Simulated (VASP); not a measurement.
# CdS (F-43m) in VASP: elastic constants with r2SCAN

Aim: the elastic constants of CdS with r2SCAN.

All numbers are computed with VASP 6.6.1; they aren't measurements. Logs are shortened: lines on timing, memory, paths and dates and some standing lists are left out, and cuts for length are marked.

## (1) The cell of the first run

The structure is cubic, space group F-43m (No. 216). The conventional cell has a = 5.698 Å, b = 5.698 Å, c = 5.698 Å, α = 90.00°, β = 90.00°, γ = 90.00°. Cd (site symmetry -43m) has 4 S at 2.47 Å within 3.3 Å. S (site symmetry -43m) has 4 Cd at 2.47 Å within 3.3 Å.

## (2) Elastic constants, r2SCAN

Contents of INCAR:

```
PREC = Accurate ; ENCUT = 600
EDIFF = 1E-8 ; ISMEAR = 0
SIGMA = 0.01 ; LREAL = F
LASPH = T ; NELM = 100
ALGO = Normal ; ISIF = 3
LWAVE = F ; LCHARG = F
METAGGA = R2SCAN ; LMIXTAU = T
IBRION = 6 ; NFREE = 2
POTIM = 0.015 ; NSW = 1
```

Contents of KPOINTS:

```
Automatic mesh
0
Gamma
  6 6 6
```

Contents of POSCAR:

```
CdS
1.0
    0.0000000000      2.8489791295      2.8489791295
    2.8489791295      0.0000000000      2.8489791295
    2.8489791295      2.8489791295      0.0000000000
Cd S
1 1
Direct
    0.0000000000      0.0000000000      0.0000000000
    0.7500000000      0.7500000000      0.7500000000
```

Potentials or basis: VASP PAW PBE potentials, release 64 (Cd, S).

The run is started by

```sh
> cat potpaw_PBE.64/Cd/POTCAR potpaw_PBE.64/S/POTCAR > POTCAR
> mpirun -np 1 vasp_std > vasp.out
```

OUTCAR:

```text
PREC = Accurate
   ENCUT = 600
   EDIFF = 1E-8
   ISMEAR = 0
   LREAL = F
   LASPH = T
   NELM = 100
   ISIF = 3
   METAGGA = R2SCAN
   IBRION = 6
   NFREE = 2
   POTIM = 0.015
   NSW = 1

 ion  position               nearest neighbor table
   1  0.000  0.000  0.000-   2 2.47   2 2.47   2 2.47   2 2.47
   2  0.750  0.750  0.750-   1 2.47   1 2.47   1 2.47   1 2.47

  LATTYP: Found a face centered cubic cell.
 ALAT       =     5.6979582590

  Lattice vectors:

 A1 = (   0.0000000000,   2.8489791295,   2.8489791295)
 A2 = (   2.8489791295,   0.0000000000,   2.8489791295)
 A3 = (   2.8489791295,   2.8489791295,   0.0000000000)

Analysis of symmetry for initial positions (statically):
=====================================================================
 Subroutine PRICEL returns:
 Original cell was already a primitive cell.

 Routine SETGRP: Setting up the symmetry group for a
 face centered cubic supercell.

 Subroutine GETGRP returns: Found 24 space group operations
 (whereof 24 operations were pure point group operations)
 out of a pool of 48 trial point group operations.

The static configuration has the point symmetry T_d .

Analysis of symmetry for dynamics (positions and initial velocities):
=====================================================================
 Subroutine PRICEL returns:
 Original cell was already a primitive cell.

 Routine SETGRP: Setting up the symmetry group for a
 face centered cubic supercell.

 Subroutine GETGRP returns: Found 24 space group operations
 (whereof 24 operations were pure point group operations)
 out of a pool of 48 trial point group operations.

The dynamic configuration has the point symmetry T_d .

 Subroutine INISYM returns: Found 24 space group operations
 (whereof 24 operations are pure point group operations),
 and found     1 'primitive' translations

----------------------------------------------------------------------------------------

                                     Primitive cell

  volume of cell :      46.2485

  direct lattice vectors                    reciprocal lattice vectors
     0.000000000  2.848979129  2.848979129    -0.175501461  0.175501461  0.175501461
     2.848979129  0.000000000  2.848979129     0.175501461 -0.175501461  0.175501461
     2.848979129  2.848979129  0.000000000     0.175501461  0.175501461 -0.175501461

  length of vectors
     4.029064924  4.029064924  4.029064924     0.303977448  0.303977448  0.303977448

  position of ions in fractional coordinates (direct lattice)
     0.000000000  0.000000000  0.000000000
     0.750000000  0.750000000  0.750000000

  ion indices of the primitive-cell ions
   primitive index   ion index
                 1           1
                 2           2

----------------------------------------------------------------------------------------

 KPOINTS: Automatic mesh

Automatic generation of k-mesh.
 Grid dimensions read from file:
 generate k-points for:    6    6    6

 Generating k-lattice:

  Cartesian coordinates                     Fractional coordinates (reciprocal lattice)
    -0.029250244  0.029250244  0.029250244     0.166666667  0.000000000  0.000000000
     0.029250244 -0.029250244  0.029250244     0.000000000  0.166666667  0.000000000
     0.029250244  0.029250244 -0.029250244     0.000000000  0.000000000  0.166666667
[... 103 lines left out ...]
  --------------------------------------------------------------------------------------
  -------------------------------------------------------------------------------------
  Total        2.1308138      2.1308138      2.1308138      0.0000000      0.0000000     -0.0000000
  in kB       73.8173203     73.8173203     73.8173203      0.0000000      0.0000000     -0.0000000
  external PRESSURE =      73.8173203 kB  Pullay stress =       0.0000000 kB
[... 89 lines left out ...]
  FREE ENERGIE OF THE ION-ELECTRON SYSTEM (eV)
  ---------------------------------------------------
  free  energy   TOTEN  =       -29.5478103775 eV

  energy  without entropy=      -29.5478103775  energy(sigma->0) =      -29.54781038

[... ionic steps 4 to 14 ...]

--------------------------------------- Ionic step       15  -------------------------------------------

 number of electron      18.0000000 magnetization

------------------------ aborting loop because EDIFF is reached ----------------------------------------
[... 67 lines left out ...]
--------------------------------------- Ionic step       17  -------------------------------------------

 number of electron      17.9999996 magnetization

 Free energy of the ion-electron system (eV)
  ---------------------------------------------------
  ext. energy  EPLUGINS =         0.00000000
  ---------------------------------------------------
  free energy    TOTEN  =       -29.58221883 eV

  energy without entropy =      -29.58221883  energy(sigma->0) =      -29.58221883

 E-fermi :   1.7783     XC(G=0): -10.0886

 val. band max:        1.6941344058   @ k =   0.0000   0.0000   0.0000
 cond. band min:       3.4440620221   @ k =   0.0000   0.0000   0.0000
 fundamental gap:      1.7499276163
 Fermi energy:         1.7782908069

 k-point     1 :       0.0000    0.0000    0.0000
  band No.  band energies     occupation
      1     -11.6623      2.00000
      2      -6.5858      2.00000
      3      -6.5724      2.00000
      4      -6.5591      2.00000
      5      -5.9470      2.00000
      6      -5.9469      2.00000
      7       1.6915      2.00000
      8       1.6934      2.00000
      9       1.6941      2.00000
     10       3.4441      0.00000
     11       8.7292      0.00000
     12       8.7321      0.00000
     13       8.7358      0.00000
[... 354 lines left out ...]
  band No.  band energies     occupation
      1     -11.1244      2.00000
      2      -6.3882      2.00000
      3      -6.3331      2.00000
      4      -5.9968      2.00000
      5      -5.8912      2.00000
      6      -5.4838      2.00000
      7      -2.8938      2.00000
      8      -0.0347      2.00000
      9       0.4601      2.00000
     10       6.2047      0.00000
     11       8.1006      0.00000
     12       9.8941      0.00000
     13       9.9380      0.00000

 [... further k-points ...]

------------------------ aborting loop because EDIFF is reached ----------------------------------------

  FORCE on cell =-STRESS in cart. coord.  units (eV):
  Direction    XX          YY          ZZ          XY          YZ          ZX
  --------------------------------------------------------------------------------------
  -------------------------------------------------------------------------------------
  Total        2.1307001      2.1340048      2.1340048      0.0000000     -0.1561660      0.0000000
  in kB       73.8133820     73.9278683     73.9278683      0.0000000     -5.4100243      0.0000000
  external PRESSURE =      73.8897062 kB  Pullay stress =       0.0000000 kB
[... 17 lines left out ...]
  FREE ENERGIE OF THE ION-ELECTRON SYSTEM (eV)
  ---------------------------------------------------
  free  energy   TOTEN  =       -29.5822188345 eV

  energy  without entropy=      -29.5822188345  energy(sigma->0) =      -29.58221883

 INTERNAL STRAIN TENSORS FROM STRAINED CELLS
 ============================================

 INTERNAL STRAIN TENSOR FOR ION    1 for displacements in x,y,z  (eV/Angst):
          X           Y           Z          XY          YZ          ZX
  --------------------------------------------------------------------------------
  x    -0.00000    -0.00000     0.00000     0.00000   -10.41720     0.00000
  y    -0.00000     0.00000     0.00000     0.00000     0.00000   -10.41773
  z     0.00000    -0.00000     0.00000   -10.41702    -0.00000     0.00000

 INTERNAL STRAIN TENSORS FROM DISPLACED ATOMS
 ============================================

 INTERNAL STRAIN TENSOR FOR ION    1 for displacements in x,y,z  (eV/Angst):
          X           Y           Z          XY          YZ          ZX
  --------------------------------------------------------------------------------
  x     0.00000     0.00000     0.00000     0.00000   -10.41006     0.00000
  y    -0.00000     0.00000    -0.00000     0.00000     0.00000   -10.41006
  z     0.00000     0.00000     0.00000   -10.41006     0.00000     0.00000

 INTERNAL STRAIN TENSOR FOR ION    2 for displacements in x,y,z  (eV/Angst):
          X           Y           Z          XY          YZ          ZX
  --------------------------------------------------------------------------------
  x     0.00000     0.00000     0.00000     0.00000    10.41000     0.00000
  y     0.00000     0.00000     0.00000     0.00000     0.00000    10.41000
  z     0.00000     0.00000     0.00000    10.41000     0.00000     0.00000

 Eigenvectors and eigenvalues of the dynamical matrix
 ----------------------------------------------------

   1 f  =    8.137519 THz    51.129537 2PiTHz  271.438400 cm-1    33.654057 meV
             X         Y         Z           dx          dy          dz
      0.000000  0.000000  0.000000     0.000000    0.470602    0.000000
      4.273469  4.273469  4.273469     0.000000   -0.882346    0.000000
[... 21 lines left out ...]
   6 f/i=    0.004697 THz     0.029509 2PiTHz    0.156659 cm-1     0.019423 meV
             X         Y         Z           dx          dy          dz
      0.000000  0.000000  0.000000     0.000000    0.000000    0.882346
      4.273469  4.273469  4.273469     0.000000    0.000000    0.470602

--------------------------------------------------------------------------------------------------------

 ELASTIC MODULI CONTR FROM IONIC RELAXATION (kBar)
 Direction    XX          YY          ZZ          XY          YZ          ZX
 --------------------------------------------------------------------------------
 XX          -0.0000     -0.0000     -0.0000     -0.0000     -0.0000     -0.0000
 YY          -0.0000     -0.0000     -0.0000     -0.0000     -0.0000     -0.0000
 ZZ          -0.0000     -0.0000     -0.0000     -0.0000     -0.0000     -0.0000
 XY          -0.0000     -0.0000     -0.0000   -555.7952     -0.0000      0.0000
 YZ          -0.0000     -0.0000     -0.0000     -0.0000   -555.7952      0.0000
 ZX          -0.0000     -0.0000     -0.0000      0.0000      0.0000   -555.7952
 --------------------------------------------------------------------------------

 TOTAL ELASTIC MODULI (kBar)
 Direction    XX          YY          ZZ          XY          YZ          ZX
 --------------------------------------------------------------------------------
 XX         911.6240    813.3350    813.3350     -0.0000     -0.0000      0.0000
 YY         813.3350    911.6240    813.3350      0.0000      0.0000     -0.0000
 ZZ         813.3350    813.3350    911.6240     -0.0000      0.0000      0.0000
 XY          -0.0000      0.0000     -0.0000    188.0676     -0.0000      0.0000
 YZ          -0.0000      0.0000      0.0000     -0.0000    188.0676      0.0000
 ZX           0.0000     -0.0000      0.0000      0.0000      0.0000    188.0676
 --------------------------------------------------------------------------------
```

It used 880 s of CPU time on 1 thread of Intel(R) Xeon(R) 6975P-C (Granite Rapids), with other jobs on the host.

What came out:

```
Elastic constants C11, C12, C44                         : 99, 89, 19 GPa
Voigt bulk modulus                                      : 92 GPa
Highest phonon frequency at Γ, LO-TO splitting left out : 271 cm⁻¹
```

Phonon frequencies in cm⁻¹ (negative: imaginary):
```
              q point        frequencies
(0.000, 0.000, 0.000)  0 0 0 271 271 271
```

Elastic tensor in Voigt notation (GPa, in the Cartesian axes of the cell as first typed):
```
99 89 89  0  0  0
89 99 89  0  0  0
89 89 99  0  0  0
 0  0  0 19  0  0
 0  0  0  0 19  0
 0  0  0  0  0 19
```

Clamped-ion elastic tensor (GPa):
```
99 89 89  0  0  0
89 99 89  0  0  0
89 89 99  0  0  0
 0  0  0 74  0  0
 0  0  0  0 74  0
 0  0  0  0  0 74
```

On the elastic constants: the cell is under a pressure of 7.4 GPa, the mean of the first three numbers on OUTCAR's first "in kB" line. By convention, VASP's IBRION = 6 tables give the curvature of the energy in logarithmic strain, while the moduli and stability follow from the slopes of stress against strain. In a stressed cell the two differ by the pressure in the nine constants of the upper-left block (C11, C12, …, C33). So 7.4 GPa was added to those nine, and the others, such as C44, are unchanged. That makes C11 99 GPa in place of 91, and the Voigt bulk modulus 92 GPa in place of 85. The table in the OUTCAR excerpt is as VASP printed it.

Caveat: the cell is under stress, which shifts elastic constants; the PAW data sets were made with another functional, which shifts forces and pressure a little.
